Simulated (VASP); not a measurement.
# NaH17O9 in VASP: notebook

NaH17O9 is run at these levels: PBE+D3(BJ); tasks: single point.

Everything below comes from runs of VASP 6.6.1. Logs are shortened: lines on timing, memory, paths and dates and some standing lists are left out, and cuts for length are marked.

## (1) The cell of the first run

The cell holds a disordered packing, 27 atoms: a = 7.174 Å, b = 7.174 Å, c = 7.174 Å, α = 90.00°, β = 90.00°, γ = 90.00°.

## (2) Single point, PBE+D3(BJ)

File INCAR:

```
SYSTEM = NaH17O9
ALGO     = Normal         ! electronic algorithm
EDIFF    = 1E-6           ! SCF threshold, eV
ENCUT    = 520            ! plane-wave cutoff, eV
GGA      = PE             ! functional
GGA_COMPAT= .FALSE.      
ISIF     = 2              ! what is computed and relaxed
ISMEAR   = -1             ! smearing method
IVDW     = 12             ! dispersion correction
LASPH    = .TRUE.         ! aspherical terms in the spheres
LCHARG   = .FALSE.        ! write CHGCAR
LREAL    = .FALSE.        ! projectors in reciprocal space
LWAVE    = .FALSE.        ! write WAVECAR
NBANDS   = 58             ! bands
NELM     = 120            ! most SCF steps
PREC     = Accurate       ! precision mode
SIGMA    = 0.05           ! smearing width, eV
```

File KPOINTS:

```
k-points
0
G
  1 1 1
  0 0 0
```

File POSCAR:

```
NaH17O9
1.0
    7.1738770000      0.0000000000      0.0000000000
    0.0000000000      7.1738770000      0.0000000000
    0.0000000000      0.0000000000      7.1738770000
O H Na
9 17 1
Direct
    0.7682456780      0.6049866760      0.5609937277
    0.0321444039      0.6952865236      0.1530553144
    0.6286001279      0.9117106413      0.8512133676
   -0.1385443324      0.9455835387      0.4378803818
    0.1084072113      0.4684635658      0.6588348253
    0.7056156664      0.1345437063      0.1637190044
    1.1411542183      0.0659894225      0.9215240239
    0.4141554142      0.4113535819      1.0441634279
    0.3170949265      0.7464582958      0.8997923996
    0.7852518241      0.7513092293      0.4981267451
    0.6423305000      0.5883011376      0.5969296658
    0.1637050649      0.6881913364      0.0970047298
    0.0218710190      0.5852762739      0.2279381149
    0.4936103588      0.8477424411      0.8825214037
    0.6286837647      1.0015086682      0.7582092640
   -0.0290916613      0.9022457452      0.3731176322
   -0.2073495266      1.0207869469      0.3292222602
   -0.0163928096      0.4958546125      0.6060739542
    0.1322436947      0.3432871793      0.6880937602
    0.6199437208      0.2305169157      0.1373873569
    0.6696657888      0.0457771997      0.0643445657
    1.2262964642     -0.0457214418      0.9030263552
    1.1441233241      0.0676621581      1.0608768453
    0.3797528171      0.5203741296      0.9725842804
    0.3270755827      0.3101530734      1.0144863091
    0.3088706428      0.6605911978      0.7936433814
    0.9483993104      0.7970167317      0.8317259970
```

Potentials or basis: VASP PAW PBE potentials, release 64 (O, H, Na_pv).

On the command line:

```sh
cat potpaw_PBE.64/O/POTCAR potpaw_PBE.64/H/POTCAR potpaw_PBE.64/Na_pv/POTCAR > POTCAR
mpirun -np 1 vasp_gam > vasp.out
```

OUTCAR:

```text
SYSTEM = NaH17O9
   EDIFF = 1E-6
   ENCUT = 520
   GGA = PE
   ISIF = 2
   ISMEAR = -1
   IVDW = 12
   LASPH = .TRUE.
   LREAL = .FALSE.
   NELM = 120
   PREC = Accurate
 IVDW          = 12

 ion  position               nearest neighbor table
   1  0.768  0.605  0.561-  11 0.95  10 1.15
   2  0.032  0.695  0.153-  13 0.96  12 1.03
   3  0.629  0.912  0.851-  15 0.93  14 1.09
   4  0.861  0.946  0.438-  16 0.96  17 1.07
   5  0.108  0.468  0.659-  19 0.94  18 0.99
   6  0.706  0.135  0.164-  20 0.94  21 0.99
   7  0.141  0.066  0.922-  23 1.00  22 1.02
   8  0.414  0.411  0.044-  24 0.97  25 0.98
   9  0.317  0.746  0.900-  26 0.98
  10  0.785  0.751  0.498-   1 1.15
  11  0.642  0.588  0.597-   1 0.95
  12  0.164  0.688  0.097-   2 1.03
  13  0.022  0.585  0.228-   2 0.96
  14  0.494  0.848  0.883-   3 1.09
[... 10 lines left out ...]
  25  0.327  0.310  0.014-   8 0.98
  26  0.309  0.661  0.794-   9 0.98
  27  0.948  0.797  0.832-

  LATTYP: Found a simple cubic cell.
 ALAT       =     7.1738770000

  Lattice vectors:

 A1 = (   7.1738770000,   0.0000000000,   0.0000000000)
 A2 = (   0.0000000000,   7.1738770000,   0.0000000000)
 A3 = (   0.0000000000,   0.0000000000,   7.1738770000)

Analysis of symmetry for initial positions (statically):
=====================================================================
 Subroutine PRICEL returns:
 Original cell was already a primitive cell.

 Routine SETGRP: Setting up the symmetry group for a
 simple cubic supercell.

 Subroutine GETGRP returns: Found  1 space group operations
 (whereof  1 operations were pure point group operations)
 out of a pool of 48 trial point group operations.

The static configuration has the point symmetry C_1 .

Analysis of symmetry for dynamics (positions and initial velocities):
=====================================================================
 Subroutine PRICEL returns:
 Original cell was already a primitive cell.

 Routine SETGRP: Setting up the symmetry group for a
 simple cubic supercell.

 Subroutine GETGRP returns: Found  1 space group operations
 (whereof  1 operations were pure point group operations)
 out of a pool of 48 trial point group operations.

The dynamic configuration has the point symmetry C_1 .

 Subroutine INISYM returns: Found  1 space group operations
 (whereof  1 operations are pure point group operations),
 and found     1 'primitive' translations

----------------------------------------------------------------------------------------

                                     Primitive cell

  volume of cell :     369.2001

  direct lattice vectors                    reciprocal lattice vectors
     7.173877000  0.000000000  0.000000000     0.139394640  0.000000000  0.000000000
     0.000000000  7.173877000  0.000000000     0.000000000  0.139394640  0.000000000
     0.000000000  0.000000000  7.173877000     0.000000000  0.000000000  0.139394640

  length of vectors
     7.173877000  7.173877000  7.173877000     0.139394640  0.139394640  0.139394640

  position of ions in fractional coordinates (direct lattice)
     0.768245678  0.604986676  0.560993728
     0.032144404  0.695286524  0.153055314
     0.628600128  0.911710641  0.851213368
     0.861455668  0.945583539  0.437880382
     0.108407211  0.468463566  0.658834825
     0.705615666  0.134543706  0.163719004
[... 19 lines left out ...]
     0.308870643  0.660591198  0.793643381
     0.948399310  0.797016732  0.831725997

  ion indices of the primitive-cell ions
   primitive index   ion index
                 1           1
                 2           2
                 3           3
                 4           4
                 5           5
                 6           6
[... 19 lines left out ...]
                26          26
                27          27

----------------------------------------------------------------------------------------

 KPOINTS: k-points

Automatic generation of k-mesh.
 Grid dimensions read from file:
 generate k-points for:    1    1    1

 Generating k-lattice:

  Cartesian coordinates                     Fractional coordinates (reciprocal lattice)
     0.139394640  0.000000000  0.000000000     1.000000000  0.000000000  0.000000000
     0.000000000  0.139394640  0.000000000     0.000000000  1.000000000  0.000000000
     0.000000000  0.000000000  0.139394640     0.000000000  0.000000000  1.000000000

  Length of vectors
     0.139394640  0.139394640  0.139394640

  Shift w.r.t. Gamma in fractional coordinates (k-lattice)
     0.000000000  0.000000000  0.000000000

 Subroutine IBZKPT returns following result:
 ===========================================

 Found      1 irreducible k-points:

 Following reciprocal coordinates:
            Coordinates               Weight
  0.000000  0.000000  0.000000      1.000000
   k-points           NKPTS =      1   k-points in BZ     NKDIM =      1   number of bands    NBANDS=     58
   number of dos      NEDOS =    301   number of ions     NIONS =     27
   total plane-waves  NPLWV = 157464
   dimension x,y,z NGX =    54 NGY =   54 NGZ =   54
   dimension x,y,z NGXF=   108 NGYF=  108 NGZF=  108
   ions per type =               9  17   1
   NGX,Y,Z   is equivalent  to a cutoff of  12.51, 12.51, 12.51 a.u.
   NGXF,Y,Z  is equivalent  to a cutoff of  25.03, 25.03, 25.03 a.u.
 SYSTEM =  NaH17O9
   PREC   = accura    normal or accurate (medium, high low for compatibility)
   ISTART =      0    job   : 0-new  1-cont  2-samecut
   ICHARG =      2    charge: 1-file 2-atom 10-const
   ISPIN  =      1    spin polarized calculation?
   LNONCOLLINEAR =      F non collinear calculations
   LSORBIT =      F    spin-orbit coupling
   LASPH  =      T    aspherical Exc in radial PAW
   ENCUT  =  520.0 eV  38.22 Ry    6.18 a.u.  13.34 13.34 13.34*2*pi/ulx,y,z
   NELM   =    120;   NELMIN=  2; NELMDL= -5     # of ELM steps
   EDIFF  = 0.1E-05   stopping-criterion for ELM
   LREAL  =      F    real-space projection
   EDIFFG = 0.1E-04   stopping-criterion for IOM
   NSW    =      0    number of steps for IOM
   IBRION =     -1    ionic relax: 0-MD 1-quasi-New 2-CG
   NFREE  =      0    steps in history (QN), initial steepest desc. (CG)
   ISIF   =      2    stress and relaxation
   ISYM   =      2    0-nonsym 1-usesym 2-fastsym
   POTIM  = 0.5000    time-step for ionic-motion
   TEBEG  =    0.0;   TEEND  =   0.0 temperature during run
   PSTRESS=    0.0 pullay stress
   NELECT =      78.0000    total number of electrons
   NUPDOWN=      -1.0000    fix difference up-down
   EMIN   =  10.00;   EMAX   =-10.00  energy-range for DOS
   EFERMI =   0.00;   METHOD = LEGACY
   ISMEAR =    -1;   SIGMA  =   0.05  broadening in eV -4-tet -1-fermi 0-gaus
   EFERMI_NEDOS =   21; number of points for ismear=-14 and -15
   IALGO  =     38    algorithm
   IMIX   =      4    mixing-type and parameters
     AMIX     =   0.40;   BMIX     =  1.00
     AMIX_MAG =   1.60;   BMIX_MAG =  1.00
  volume/ion in A,a.u.               =      13.67        92.28
  Fermi-wavevector in a.u.,A,eV,Ry     =   0.975033  1.842544 12.934901  0.950688
  Thomas-Fermi vector in A             =   2.105540
   LORBIT       =      0    0 simple, 1 ext, 2 COOP (PROOUT), +10 PAW based schemes
   GGA     = PE    functional components
   LHFCALC =     F    Hartree Fock is set to
   AEXX    =    0.0000 exact exchange contribution
   IVDW    =    12    specifies the selected vdW correction
   LEPSILON=     F    determine dielectric tensor
   LRPA    =     F    only Hartree local field effects (RPA)
 non-spin polarized calculation
  energy-cutoff  :      520.00
  volume of cell :      369.20
 maximum number of plane-waves:      4922
 NGX is ok and might be reduce to    54

 number of electron      78.0000007 magnetization

 Free energy of the ion-electron system (eV)
  ---------------------------------------------------
  ext. energy  EPLUGINS =         0.00000000
  ---------------------------------------------------
  free energy    TOTEN  =      -129.77522168 eV

  energy without entropy =     -129.77522168  energy(sigma->0) =     -129.77522168

 E-fermi :  -2.7451     XC(G=0):  -5.8005

 val. band max:       -3.9817961497   @ k =   0.0000   0.0000   0.0000
 cond. band min:       0.1551388409   @ k =   0.0000   0.0000   0.0000
 fundamental gap:      4.1369349905
 Fermi energy:        -2.7451057455

 k-point     1 :       0.0000    0.0000    0.0000
  band No.  band energies     occupation
      1     -25.1735      2.00000
      2     -25.1505      2.00000
      3     -25.1288      2.00000
      4     -23.1261      2.00000
      5     -22.7896      2.00000
      6     -22.7196      2.00000
[... 43 lines left out ...]
     50       5.5325      0.00000
     51       5.7115      0.00000
 [bands above 51 left out]

------------------------ aborting loop because EDIFF is reached ----------------------------------------

 Edisp (eV)   -0.84066

 E8    (eV) :    -0.2057

  FORCE on cell =-STRESS in cart. coord.  units (eV):
  Direction    XX          YY          ZZ          XY          YZ          ZX
  --------------------------------------------------------------------------------------
  -------------------------------------------------------------------------------------
  Total      -1.75947    -0.73576    -2.44917    -2.30346     0.06396    -0.63041
  in kB      -7.63537    -3.19291   -10.62839    -9.99607     0.27755    -2.73572
  external pressure =       -7.15 kB  Pullay stress =        0.00 kB

 VOLUME and BASIS-vectors are now :
 -----------------------------------------------------------------------------
  energy-cutoff  :      520.00
  volume of cell :      369.20
      direct lattice vectors                 reciprocal lattice vectors
     7.173877000  0.000000000  0.000000000     0.139394640  0.000000000  0.000000000
     0.000000000  7.173877000  0.000000000     0.000000000  0.139394640  0.000000000
     0.000000000  0.000000000  7.173877000     0.000000000  0.000000000  0.139394640

 POSITION                                       TOTAL-FORCE (eV/Angst)
 -----------------------------------------------------------------------------------
      5.51130      4.34010      4.02450         1.999137      2.741592     -1.460186
      0.23060      4.98790      1.09800         1.349741      0.694557     -0.758407
      4.50950      6.54050      6.10650        -0.011702     -1.979529      2.677691
      6.17998      6.78350      3.14130        -1.127660      0.669432     -0.725207
      0.77770      3.36070      4.72640         0.219316      2.501444     -0.428892
      5.06200      0.96520      1.17450         0.962857     -1.674892      0.061181
[... 19 lines left out ...]
      2.21580      4.73900      5.69350        -0.320424      0.433842     -0.129163
      6.80370      5.71770      5.96670        -0.352235     -0.208921      0.117493
 -----------------------------------------------------------------------------------
    total drift:                                0.001508      0.002923     -0.000549

  FREE ENERGIE OF THE ION-ELECTRON SYSTEM (eV)
  ---------------------------------------------------
  free  energy   TOTEN  =      -130.6158775826 eV

  energy  without entropy=     -130.6158775825  energy(sigma->0) =     -130.61587758
```

Wall time 84 s (1 thread of Intel Xeon (Emerald Rapids), shared host); peak memory 0.4 GiB.

Results:

| Item | Value |
| --- | --- |
| Free energy | -130.6159 eV |
| Pressure | -0.7 GPa |
| Largest force | 3.694 eV/Å |
| Dispersion energy per atom | -0.031 eV |

Forces in eV/Å, atoms in the order of the input:
```
O    1.999  2.742 -1.460
O    1.350  0.695 -0.758
O   -0.012 -1.980  2.678
O   -1.128  0.669 -0.725
O    0.219  2.501 -0.429
O    0.963 -1.675  0.061
O    0.408 -0.075  1.360
O    0.339 -1.714  0.766
O    0.277  0.036 -0.015
H   -0.497 -2.249  0.954
H   -1.142 -0.024  0.313
H   -1.019  0.129  0.145
H   -0.214 -0.678  0.439
H    0.538  0.145 -0.851
H   -0.514  1.642 -1.825
H    0.622 -0.451 -0.433
H    0.324 -0.510  1.280
H   -0.079 -0.735  0.254
H   -0.305 -1.790  0.308
H   -1.204  2.091  0.108
H    0.358 -0.449 -0.341
H    0.026 -0.094 -0.368
H   -0.478  0.263 -1.056
H   -0.235  0.875 -0.151
H    0.079  0.412 -0.241
H   -0.320  0.434 -0.129
Na  -0.352 -0.209  0.117
```

Levels at points of the mesh, in eV from the Fermi level:
| k point | band 35 | band 36 | band 37 | band 38 | band 39 | band 40 | band 41 | band 42 | band 43 | band 44 |
| --- | --- | --- | --- | --- | --- | --- | --- | --- | --- | --- |
| (0.00, 0.00, 0.00) | -1.87 | -1.69 | -1.55 | -1.38 | -1.24 | 2.90 | 5.33 | 5.93 | 6.08 | 6.34 |

Caveat: the k points lie up to 0.88 Å⁻¹ apart, too coarse for converged energies, forces and pressures; the atoms stand as in a frame of molecular dynamics.

[end of part 1 of 2]
